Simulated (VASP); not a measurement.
HfGa2As2, 5 atoms in the cell. It takes space group P6/mmm (No. 191, hexagonal). Conventional cell: a = 4.096 Å, b = 4.096 Å, c = 7.497 Å, α = 90.00°, β = 90.00°, γ = 120.00°. Hf (site symmetry 6/mmm) has 2 Ga at 2.67 Å within 3.5 Å. Within 2.8 Å of Ga (site symmetry 6mm) lie 1 Ga at 2.15 Å and 6 As at 2.60 Å and 1 Hf at 2.67 Å. As (site symmetry -6m2) has 3 As at 2.36 Å and 6 Ga at 2.60 Å within 3.1 Å. The cell was generated, and may not be a known phase.

| Item | Value |
| --- | --- |
| Program | VASP 6.6.1 |
| Task | single point |
| Functional | PBE |
| Potentials or basis | VASP PAW PBE potentials, release 64 (Hf_pv, Ga_d, As) |
| Cutoff | 520 eV |
| k mesh | 6 × 6 × 2 |
| Occupations | gaussian, width 0.1 eV |
| Spin | no spin polarisation |
| Dipole correction | no |
| Further INCAR settings | ALGO = Normal; EDIFF = 1e-07; NBANDS = 31 |

Potentials or basis: VASP PAW PBE potentials, release 64 (Hf_pv, Ga_d, As).

Command:

```console
$ cat potpaw_PBE.64/Hf_pv/POTCAR potpaw_PBE.64/Ga_d/POTCAR potpaw_PBE.64/As/POTCAR > POTCAR
$ mpirun -np 1 vasp_std > vasp.out
```

Hardware: 1 thread of Oxide Virtual Turin-like Processor (shared host).

Task: How long does it take, and how much memory?

Result: It took 34 s on 1 thread of Oxide Virtual Turin-like Processor (shared host), peak memory 0.19 GiB. Counts: scf iterations 16, k points 14.
